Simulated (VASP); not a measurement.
Write the native input for VASP 6.6.1 that does the following.

| Item | Value |
| --- | --- |
| Task | electric field gradients |
| Functional | PBE |
| Potentials or basis | VASP PAW PBE potentials, release 64 (Cd, Mg, F) |
| Cutoff | 520 eV |
| k mesh | 3 × 3 × 2 |
| Occupations | fermi-dirac, width 0.01 eV |
| Spin | no spin polarisation |
| Dipole correction | no |
| Further INCAR settings | LREAL = Auto; ALGO = Normal; EDIFF = 1e-08; NBANDS = 125 |

The structure of Mg11CdF24 (a cell with a defect) lies in POSCAR:

```
Mg11CdF24
1.0
    4.6151966100      4.6151966100      0.0000000000
   -4.6151966100      4.6151966100      0.0000000000
    0.0000000000      0.0000000000      9.1433505300
Cd Mg F
1 11 24
Direct
    0.5000000000      0.0000000000      0.1666666667
    0.5000000000      0.0000000000      0.5000000000
    0.5000000000      0.0000000000      0.8333333333
    0.0000000000      0.5000000000      0.1666666667
    0.0000000000      0.5000000000      0.5000000000
    0.0000000000      0.5000000000      0.8333333333
    0.0000000000      0.0000000000      0.0000000000
    0.0000000000      0.0000000000      0.3333333333
    0.0000000000      0.0000000000      0.6666666667
    0.5000000000      0.5000000000      0.0000000000
    0.5000000000      0.5000000000      0.3333333333
    0.5000000000      0.5000000000      0.6666666667
    0.6970798600      0.0000000000      0.0000000000
    0.6970798600      0.0000000000      0.3333333333
    0.6970798600      0.0000000000      0.6666666667
    0.1970798600      0.5000000000      0.0000000000
    0.1970798600      0.5000000000      0.3333333333
    0.1970798600      0.5000000000      0.6666666667
    0.5000000000      0.6970798600      0.1666666667
    0.5000000000      0.6970798600      0.5000000000
    0.5000000000      0.6970798600      0.8333333333
    0.0000000000      0.1970798600      0.1666666667
    0.0000000000      0.1970798600      0.5000000000
    0.0000000000      0.1970798600      0.8333333333
    0.3029201400      0.0000000000      0.0000000000
    0.3029201400      0.0000000000      0.3333333333
    0.3029201400      0.0000000000      0.6666666667
    0.8029201400      0.5000000000      0.0000000000
    0.8029201400      0.5000000000      0.3333333333
    0.8029201400      0.5000000000      0.6666666667
    0.5000000000      0.3029201400      0.1666666667
    0.5000000000      0.3029201400      0.5000000000
    0.5000000000      0.3029201400      0.8333333333
    0.0000000000      0.8029201400      0.1666666667
    0.0000000000      0.8029201400      0.5000000000
    0.0000000000      0.8029201400      0.8333333333
```

One way to write it, as run:

INCAR

```
SYSTEM = Mg11CdF24
  ALGO = Normal
  EDIFF = 1E-8
  ENCUT = 520
  GGA = PE
  ISIF = 2
  ISMEAR = -1
  LASPH = .True.
  LCHARG = .False.
  LEFG = .True.
  LREAL = Auto
  LUSENCCL = .False.
  LWAVE = .False.
  NBANDS = 125
  NELM = 100
  PREC = Accurate
  SIGMA = 0.01
```

KPOINTS

```
k-points
0
Gamma
  3 3 2
  0 0 0
```

Potentials or basis: VASP PAW PBE potentials, release 64 (Cd, Mg, F).

Launch:

```bash
$ cat potpaw_PBE.64/Cd/POTCAR potpaw_PBE.64/Mg/POTCAR potpaw_PBE.64/F/POTCAR > POTCAR
$ mpirun -np 1 vasp_std > vasp.out
```

It gave:

| Property | Result |
| --- | --- |
| Pressure | 11.0 GPa |
| Largest force | 4.007 eV/Å |
| Band gap on the k mesh | 5.19 eV |
| Largest electric field gradient by atom | Cd +65.0; Mg +6.5, +6.6, +6.7, +6.9, +6.8 (each value once); F -49.6, -47.9, -48.2, -50.7, -48.4, -47.5 (each value once) V/Å² |

Caveat: without QUAD_EFG the Cq values of the log hold for a quadrupole moment of 1 mb, not for the nuclei.

It took 4.7 min on 1 × NVIDIA H100 80GB with 1 thread of Intel(R) Xeon(R) Platinum 8481C CPU @ 2.70GHz (Sapphire Rapids) (shared host), peak memory 1.5 GiB.
